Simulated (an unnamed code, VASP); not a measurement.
# CsLiCr2Te2S3: VASP beside the unnamed code

```
CELL_PARAMETERS angstrom
7.05684 0.00000 0.00788
0.00000 3.98060 0.00000
-2.68302 0.00000 8.67869
ATOMIC_POSITIONS crystal
Cs 0.07739 0.00000 0.37706
Li 0.86424 0.50000 0.78883
Cr 0.12646 0.00000 0.94616
Cr 0.59290 0.50000 0.97165
Te 0.50838 0.00000 0.15270
Te 0.55612 0.00000 0.74893
S 0.87426 0.00000 0.68502
S 0.25176 0.50000 0.84402
S 0.96294 0.50000 0.05357
```

Alike in both runs: functional BLYP; k mesh 4 × 7 × 3; occupations fermi-dirac, width 0.05 eV; collinear spin.

|  | VASP | unnamed code |
| --- | --- | --- |
| version | VASP 6.6.1 | unnamed code |
| potentials or method | VASP PAW PBE potentials, release 64 (Cs_sv, Li_sv, Cr_pv, Te, S) | unnamed-code PAW |
| plane-wave cutoff (eV) | 520 | 420 |
| valence electrons in the cell | 66 | 90 |
| task | single point | band structure |

```tsv
	VASP	unnamed code	unnamed code less VASP
gap on the k mesh at the Fermi level (eV)	0.51	0.53	+0.017
least direct gap on the mesh (eV)	0.78	0.80	+0.017
rms of the force components (eV/Å)	0.128	0.123	-0.0049
net moment per atom (μB)	0.67	0.67	0.000
size of the moment on the site where the two differ most (μB)	2.90	2.66	-0.238
```

VASP's potentials were made for PBE, not for BLYP. Site moments also hang on the region over which each program counts them. Atom by atom the forces differ by 0.007 eV/Å (rms over components). VASP's potentials hold 66 valence electrons a cell and the unnamed code's 90, so a difference there can come from the potentials and not from the codes.

Spin-orbit coupling is off throughout. Noted on VASP's run: the cutoff is under 1.25 times that of the potentials, so the pressure is a little rough.

Run times:

|  | VASP | unnamed code |
| --- | --- | --- |
| wall time | not given | 51 s |
| run on | 1 core | 8 threads |
| processor | virtual AMD Turin | Arm Neoverse V2 |
| launch command | `mpirun -np 1 vasp_std > vasp.out` | `dft run input.yaml --threads 8 --pin off --max-ram 20480MiB --backend cpu --events-out ev --progress --plain --runs-dir out` |

Each time is that of a single run on a host shared with other jobs, which can slow it. A time includes anything else that the run computed. The unnamed code was a development build.
